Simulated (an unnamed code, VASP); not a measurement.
InSb: VASP beside the unnamed code

```xyz
2
Lattice="0.0000 3.3166 3.3166 3.3166 0.0000 3.3166 3.3166 3.3166 0.0000" Properties=species:S:1:pos:R:3 pbc="T T T"
In    0.0000    0.0000    0.0000
Sb    1.6583    1.6583    1.6583
```

Alike in both runs: task single point; functional PBE; k mesh 4 × 4 × 4; occupations gaussian, width 0.1 eV; no spin polarisation; Hubbard terms In d U = 4.7 eV.

```csv
,VASP,unnamed code
version,VASP 6.6.1,unnamed code
potentials or method,"VASP PAW PBE potentials, release 64 (In_d, Sb)","scalar-relativistic, plane waves, PAW"
plane-wave cutoff (eV),500,420
valence electrons in the cell,18,28
```

```tsv
	VASP	unnamed code	unnamed code less VASP
gap on the k mesh at the Fermi level (eV)	none	none	-
pressure (GPa)	-0.1	0.6	+0.72
```

The programs project onto different local orbitals, so the same U acts differently, and such runs can settle in different states. A gap of «none» marks a metal or a gap that the smearing closes. VASP's potentials hold 18 valence electrons a cell and the unnamed code's 28, so a difference there can come from the potentials and not from the codes. The unnamed code's warnings: filled band counts differ across k points.

The k mesh is coarse, so the values compare programs but aren't converged. Spin-orbit coupling is off throughout.

Run times:

- unnamed code: 3 s of wall time on 1 thread (processor not recorded), started by `dft run input.yaml --threads 1 --pin off --max-ram 1331MiB --backend cpu --events-out ev --progress --plain --runs-dir out`.

Each run was timed once on a shared host, so it is rough. A run may also have computed things that aren't shown. The unnamed code was a development build.
